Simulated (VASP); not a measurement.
# Zr4HS8 in VASP: single point with PBE+D3(BJ)

Aim: the single point of Zr4HS8 with PBE+D3(BJ).

Program: VASP 6.6.1. These are calculated values, not measurements. Logs are shortened: lines on timing, memory, paths and dates and some standing lists are left out, and cuts for length are marked.

### 1 The cell of the first run

The cell holds a slab with vacuum, 13 atoms: a = 7.083 Å, b = 7.083 Å, c = 18.651 Å, α = 90.00°, β = 90.00°, γ = 120.00°.

### 2 Single point, PBE+D3(BJ), collinear spin

Contents of INCAR:

```
ALGO = Normal
DIPOL = 0.5 0.5 0.307
EDIFF = 1E-6
ENCUT = 400
GGA = PE
GGA_COMPAT = False
IDIPOL = 3
ISIF = 2
ISMEAR = 0
ISPIN = 2
IVDW = 12
LASPH = True
LCHARG = False
LDIPOL = True
LMAXMIX = 4
LORBIT = 11
LREAL = False
LWAVE = False
MAGMOM = 0 0 0 0 0 0 0 0 0 0 0 0 1
NBANDS = 64
NELM = 200
NELMDL = -8
PREC = Accurate
SIGMA = 0.05
```

Contents of KPOINTS:

```
k-points
0
Gamma
  6 6 1
```

Contents of POSCAR:

```
Zr4HS8
1.0
    7.0834465089      0.0000000000      0.0000000000
   -3.5417232544      6.1344446230      0.0000000000
    0.0000000000      0.0000000000     18.6514112421
Zr S H
4 8 1
Direct
    0.0000000000      0.0000000000      0.2989428279
    0.0000000000      0.5000000000      0.2989428279
    0.5000000000      0.0000000000      0.2989428279
    0.5000000000      0.5000000000      0.2989428279
    0.1666666667      0.3333333333      0.3834246722
    0.1666666667      0.8333333333      0.3834246722
    0.6666666667      0.3333333333      0.3834246722
    0.6666666667      0.8333333333      0.3834246722
    0.1666666667      0.3333333333      0.2144609836
    0.1666666667      0.8333333333      0.2144609836
    0.6666666667      0.3333333333      0.2144609836
    0.6666666667      0.8333333333      0.2144609836
    0.5000000000      0.5000000000      0.4047061238
```

Potentials or basis: VASP PAW PBE potentials, release 64 (Zr_sv, S, H).

Started as:

```
$ cat potpaw_PBE.64/Zr_sv/POTCAR potpaw_PBE.64/S/POTCAR potpaw_PBE.64/H/POTCAR > POTCAR
$ mpirun -np 1 vasp_std > vasp.out
```

OUTCAR:

```text
EDIFF = 1E-6
   ENCUT = 400
   GGA = PE
   ISIF = 2
   ISMEAR = 0
   ISPIN = 2
   IVDW = 12
   LASPH = True
   LORBIT = 11
   LREAL = False
   NELM = 200
   NELMDL = -8
   PREC = Accurate
 IVDW          = 12

 ion  position               nearest neighbor table
   1  0.000  0.000  0.299-   5 2.58   9 2.58   8 2.58  12 2.58  10 2.58   6 2.58   2 3.54   2 3.54
                             4 3.54   4 3.54   3 3.54   3 3.54
   2  0.000  0.500  0.299-   6 2.58  10 2.58   7 2.58  11 2.58   5 2.58   9 2.58   1 3.54   1 3.54
                             3 3.54   3 3.54   4 3.54   4 3.54
   3  0.500  0.000  0.299-   7 2.58  11 2.58  10 2.58   6 2.58   8 2.58  12 2.58   4 3.54   4 3.54
                             2 3.54   2 3.54   1 3.54   1 3.54
   4  0.500  0.500  0.299-  13 1.97  12 2.58   8 2.58   5 2.58   9 2.58   7 2.58  11 2.58   3 3.54
                             3 3.54   1 3.54   1 3.54   2 3.54   2 3.54
   5  0.167  0.333  0.383-   1 2.58   4 2.58   2 2.58
   6  0.167  0.833  0.383-   2 2.58   3 2.58   1 2.58
   7  0.667  0.333  0.383-   3 2.58   2 2.58   4 2.58
   8  0.667  0.833  0.383-   4 2.58   1 2.58   3 2.58
   9  0.167  0.333  0.214-   1 2.58   4 2.58   2 2.58
  10  0.167  0.833  0.214-   2 2.58   3 2.58   1 2.58
  11  0.667  0.333  0.214-   3 2.58   2 2.58   4 2.58
  12  0.667  0.833  0.214-   4 2.58   1 2.58   3 2.58
  13  0.500  0.500  0.405-   4 1.97

  LATTYP: Found a hexagonal cell.
 ALAT       =     7.0834465089
 C/A-ratio  =     2.6330983397

  Lattice vectors:

 A1 = (   7.0834465089,   0.0000000000,   0.0000000000)
 A2 = (  -3.5417232544,   6.1344446230,   0.0000000000)
 A3 = (   0.0000000000,   0.0000000000,  18.6514112421)

Analysis of symmetry for initial positions (statically):
=====================================================================
 Subroutine PRICEL returns:
 Original cell was already a primitive cell.

 Routine SETGRP: Setting up the symmetry group for a
 hexagonal supercell.

 Subroutine GETGRP returns: Found  6 space group operations
 (whereof  2 operations were pure point group operations)
 out of a pool of 24 trial point group operations.

The static configuration has the point symmetry C_1h.
 The point group associated with its full space group is C_3v.

Analysis of symmetry for dynamics (positions and initial velocities):
=====================================================================
 Subroutine PRICEL returns:
 Original cell was already a primitive cell.

 Routine SETGRP: Setting up the symmetry group for a
 hexagonal supercell.
[... 628 lines left out ...]

 spin component 2

 k-point     1 :       0.0000    0.0000    0.0000
  band No.  band energies     occupation
      1     -51.3938      1.00000
      2     -51.3711      1.00000
      3     -51.3711      1.00000
      4     -51.1319      1.00000
      5     -29.6378      1.00000
      6     -29.6207      1.00000
[... 430 lines left out ...]
     59       1.2007      0.00000
     60       1.2075      0.00000
 [bands above 60 left out]

------------------------ aborting loop because EDIFF is reached ----------------------------------------

 vacuum level on the upper side and lower side of the slab       (xc-potential included)        -0.139         0.143

 Edisp (eV)   -3.14712

 E8    (eV) :    -1.4102

  FORCE on cell =-STRESS in cart. coord.  units (eV):
  Direction    XX          YY          ZZ          XY          YZ          ZX
  --------------------------------------------------------------------------------------
  -------------------------------------------------------------------------------------
  Total      -1.27207    -1.27207     1.97310    -0.00000     0.00000    -0.00000
  in kB      -2.51472    -2.51472     3.90058    -0.00000     0.00000    -0.00000
  external pressure =       -0.38 kB  Pullay stress =        0.00 kB

 VOLUME and BASIS-vectors are now :
 -----------------------------------------------------------------------------
  energy-cutoff  :      400.00
  volume of cell :      810.46
      direct lattice vectors                 reciprocal lattice vectors
     7.083446509  0.000000000  0.000000000     0.141174215  0.081506971  0.000000000
    -3.541723254  6.134444623  0.000000000     0.000000000  0.163013942  0.000000000
     0.000000000  0.000000000 18.651411242     0.000000000  0.000000000  0.053615246

 POSITION                                       TOTAL-FORCE (eV/Angst)
 -----------------------------------------------------------------------------------
      0.00000      0.00000      5.57571         0.041390     -0.023896     -0.467593
     -1.77086      3.06722      5.57571         0.000000      0.047793     -0.467593
      3.54172      0.00000      5.57571        -0.041390     -0.023896     -0.467593
      1.77086      3.06722      5.57571        -0.000000      0.000000     -1.179249
      0.00000      2.04481      7.15141         0.109305      0.063108      0.627458
     -1.77086      5.11204      7.15141        -0.000000      0.000000      0.107918
      3.54172      2.04481      7.15141        -0.109305      0.063108      0.627458
      1.77086      5.11204      7.15141        -0.000000     -0.126215      0.627458
      0.00000      2.04481      4.00000        -0.017430     -0.010063      0.157334
     -1.77086      5.11204      4.00000        -0.000000      0.000000      0.113735
      3.54172      2.04481      4.00000         0.017430     -0.010063      0.157334
      1.77086      5.11204      4.00000         0.000000      0.020127      0.157334
      1.77086      3.06722      7.54834        -0.000000      0.000000      0.005999
 -----------------------------------------------------------------------------------
    total drift:                               -0.000002      0.000001      0.000227

  FREE ENERGIE OF THE ION-ELECTRON SYSTEM (eV)
  ---------------------------------------------------
  free  energy   TOTEN  =       -88.7966851558 eV

  energy  without entropy=      -88.7885146714  energy(sigma->0) =      -88.79259991

 vacuum level on the upper side and lower side of the slab         3.589         3.880

 total charge

# of ion       s       p       d       tot
------------------------------------------
    1        2.170   6.013   1.523   9.706
    2        2.170   6.013   1.523   9.706
    3        2.170   6.013   1.523   9.706
    4        2.170   6.013   1.612   9.794
    5        1.350   2.376   0.000   3.725
    6        1.348   2.393   0.000   3.740
    7        1.350   2.376   0.000   3.725
    8        1.350   2.376   0.000   3.725
    9        1.349   2.384   0.000   3.733
   10        1.349   2.387   0.000   3.736
   11        1.349   2.384   0.000   3.733
   12        1.349   2.384   0.000   3.733
   13        0.418   0.016   0.000   0.434
--------------------------------------------------
tot         19.893  43.126   6.180  69.199

 magnetization (x)

# of ion       s       p       d       tot
------------------------------------------
    1        0.001   0.002   0.046   0.049
    2        0.001   0.002   0.046   0.049
    3        0.001   0.002   0.046   0.049
    4        0.001   0.002   0.090   0.092
    5        0.002   0.008   0.000   0.010
    6        0.000   0.014   0.000   0.014
    7        0.002   0.008   0.000   0.010
    8        0.002   0.008   0.000   0.010
    9        0.000   0.001   0.000   0.002
   10        0.000   0.013   0.000   0.013
   11        0.000   0.001   0.000   0.002
   12        0.000   0.001   0.000   0.002
   13        0.040   0.001   0.000   0.040
--------------------------------------------------
tot          0.053   0.061   0.229   0.343
```

OSZICAR:

```text
N       E                     dE             d eps       ncg     rms          rms(c)
DAV:   1     0.768129202680E+03    0.76813E+03   -0.37377E+04  2192   0.991E+02
DAV:   2     0.874566078836E+01   -0.75938E+03   -0.74010E+03  2456   0.270E+02
DAV:   3    -0.851076179386E+02   -0.93853E+02   -0.92935E+02  2344   0.853E+01
[... 21 lines left out ...]
DAV:  25    -0.856494379687E+02   -0.20646E-03   -0.12506E-05  1920   0.569E-03    0.234E-03
DAV:  26    -0.856495318377E+02   -0.93869E-04   -0.73854E-06  1912   0.436E-03    0.126E-03
DAV:  27    -0.856495540421E+02   -0.22204E-04   -0.13062E-06  1720   0.204E-03    0.798E-04
DAV:  28    -0.856495629016E+02   -0.88594E-05   -0.61426E-07  1592   0.138E-03    0.438E-04
DAV:  29    -0.856495654157E+02   -0.25141E-05   -0.15447E-07  1488   0.796E-04    0.247E-04
DAV:  30    -0.856495662320E+02   -0.81626E-06   -0.12694E-07  1456   0.640E-04
   1 F= -.88796685E+02 E0= -.88792600E+02  d E =-.817048E-02  mag=     0.5832
```

It took 30 min on 1 thread of Intel Xeon 8259CL, shared host; peak memory 1 GiB.

Results:

* Free energy: -88.7967 eV
* Largest force: 1.179 eV/Å
* Net moment: 0.58 μB per cell
* Site moments: Zr +0.05, +0.09 (each value once); S +0.01, +0.00 (each value once); H +0.04 μB
* Valence electrons inside the program's atomic spheres: Zr 9.71, 9.79 (each value once); S 3.73, 3.74 (each value once); H 0.43
* Dispersion energy per atom: -0.242 eV

Forces on the atoms (eV/Å):
```
Zr   0.041 -0.024 -0.468
Zr   0.000  0.048 -0.468
Zr  -0.041 -0.024 -0.468
Zr   0.000  0.000 -1.179
S    0.109  0.063  0.627
S    0.000  0.000  0.108
S   -0.109  0.063  0.627
S    0.000 -0.126  0.627
S   -0.017 -0.010  0.157
S    0.000  0.000  0.114
S    0.017 -0.010  0.157
S    0.000  0.020  0.157
H    0.000  0.000  0.006
```

Caveat: a moment this small can come from the mesh or the smearing.
